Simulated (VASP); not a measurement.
Here is a VASP 6.6.1 calculation.

File INCAR:

```
SYSTEM = AlP
  ALGO = Normal
  DIPOL = 0.5 0.5 0.360
  EDIFF = 1E-6
  ENCUT = 400
  GGA = PE
  GGA_COMPAT = .False.
  IDIPOL = 3
  ISIF = 2
  ISMEAR = 0
  IVDW = 12
  LASPH = .True.
  LCHARG = .False.
  LDIPOL = .True.
  LREAL = .False.
  LWAVE = .False.
  NBANDS = 16
  NELM = 120
  NELMDL = -8
  PREC = Accurate
  SIGMA = 0.05
```

KPOINTS

```
k-points
0
Gamma
  9 9 1
  0 0 0
```

POSCAR

```
AlP
1.0
    3.9263056458      0.0000000000      0.0000000000
   -1.9631528229      3.4002804323      0.0000000000
    0.0000000000      0.0000000000     17.5175017991
Al P
2 2
Direct
    0.3333333334      0.6666666667      0.2826586424
    0.5000000000      1.0000000000      0.4364097142
    0.6666666667      0.3333333333      0.2568859448
    0.8333333334      0.6666666667      0.4652271549
```

Potentials or basis: VASP PAW PBE potentials, release 64 (Al, P).

Run with:

```bash
$ cat potpaw_PBE.64/Al/POTCAR potpaw_PBE.64/P/POTCAR > POTCAR
$ mpirun -np 1 vasp_std > vasp.out
```

**Question.** What does it give for the dispersion energy per atom?

**Answer.** -0.198 eV.

**Question.** Estimate the band gap on the k mesh.

**Answer.** 0.92 eV (least direct gap 0.97 eV).

**Question.** What does it give for the largest force?

**Answer.** 0.708 eV/Å.

Forces on the atoms (eV/Å):
```
Al   0.000  0.128  0.003
Al   0.000  0.221 -0.003
P    0.000 -0.708  0.000
P    0.000  0.358  0.000
```

Caveat: the cell differs from its parent crystal (layers slid over each other, then relaxed in part).

The PBE+D3(BJ) single point behind this (4 atoms in its input) needed 94 s of wall time on one MPI rank of Intel Xeon 8481C. The host was shared, so the time is rough.
